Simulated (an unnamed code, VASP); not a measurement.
Two plane-wave programs on HgTe

```
Hg Te
1.0
     4.51118    0.00000    0.00000
    -2.25559    3.90680    0.00000
     0.00000    0.00000   10.16061
Hg Te
3 3
Direct
  0.64415 0.64415 0.00000
  0.35585 0.00000 0.66667
  0.00000 0.35585 0.33333
  0.54116 0.54116 0.50000
  0.45884 0.00000 0.16667
  0.00000 0.45884 0.83333
```

Alike in both runs: functional PBEsol; k mesh 12 × 12 × 4; occupations gaussian, width 0.02 eV; no spin polarisation.

The unnamed code relaxed the structure, and its values are those at the end. VASP's run is a single point on that final structure, the one shown.

|  | VASP | unnamed code |
| --- | --- | --- |
| version | VASP 6.6.1 | unnamed code |
| potentials or method | VASP PAW PBE potentials, release 64 (Hg, Te), cutoff 520 eV | scalar-relativistic, plane waves, PAW |
| valence electrons in the cell | 54 | 108 |

|  | VASP | unnamed code | unnamed code less VASP |
| --- | --- | --- | --- |
| gap on the k mesh at the Fermi level (eV) | 0.34 | 0.35 | +0.015 |
| least direct gap on the mesh (eV) | 0.56 | 0.57 | +0.017 |
| pressure (GPa) | 0.2 | 0.0 | -0.19 |
| rms of the force components (eV/Å) | 0.016 | 0.002 | -0.0139 |

VASP's potentials were made for PBE, not for PBEsol. VASP's potentials hold 54 valence electrons a cell and the unnamed code's 108, so a difference there can come from the potentials and not from the codes.

Spin-orbit coupling is off throughout.

How long it took:

- unnamed code: 71 s of wall time on 2 threads of an Intel Xeon Platinum 8259CL (Skylake/Cascade Lake), started by `dft run input.yaml --threads 2 --pin off --max-ram 5120MiB --backend cpu --events-out ev --progress --plain --runs-dir out`.

Each run was timed once on a shared host, so it is rough. The unnamed code's time covers its whole relaxation, of 2 steps. The unnamed code was a development build.
